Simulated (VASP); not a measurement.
Wanted: the native input for a VASP 6.6.1 run.

* Task: single point
* Functional: LDA
* Potentials or basis: VASP PAW LDA potentials, release 64 (Al)
* Cutoff: 500 eV
* k mesh: 14 × 14 × 14
* Occupations: fermi-dirac, width 0.1 eV
* Spin: non-collinear spin, zero start, spin-orbit coupling
* Starting moments: [[0.0, 0.0, 0.0]] μB
* Dipole correction: no
* Further INCAR settings: ALGO = Normal; EDIFF = 1e-06; NBANDS = 14

The structure of Al lies in POSCAR:

```
Al
1.0
    0.0000000000      1.9916090289      1.9916090289
    1.9916090289      0.0000000000      1.9916090289
    1.9916090289      1.9916090289      0.0000000000
Al
1
Direct
    0.0000000000      0.0000000000      0.0000000000
```

The input as run:

INCAR

```
SYSTEM = Al
PREC = Accurate
ENCUT = 500
EDIFF = 1E-6
ISMEAR = -1
SIGMA = 0.1
LREAL = .FALSE.
LASPH = .TRUE.
NELM = 200
ALGO = Normal
ISIF = 2
LWAVE = .FALSE.
LCHARG = .TRUE.
MAGMOM = 0 0 0
LORBIT = 11
LSORBIT = .TRUE.
GGA_COMPAT = .FALSE.
LORBMOM = .TRUE.
LVHAR = .TRUE.
NBANDS = 14
```

KPOINTS

```
Automatic mesh
0
G
  14 14 14
  0 0 0
```

Potentials or basis: VASP PAW LDA potentials, release 64 (Al).

Command:

```bash
$ cat potpaw_LDA.64/Al/POTCAR > POTCAR
$ mpirun -np 1 vasp_ncl > vasp.out
```

It gave:

```yaml
Pressure: 0.0 GPa
Net_moment: 0.00 μB per cell
Valence_electrons_inside_the_program's_atomic_spheres: Al 0.80
```

Run time: 39 s on 1 thread of Intel Xeon 8481C, with other jobs on the host, peak memory 0.17 GiB.
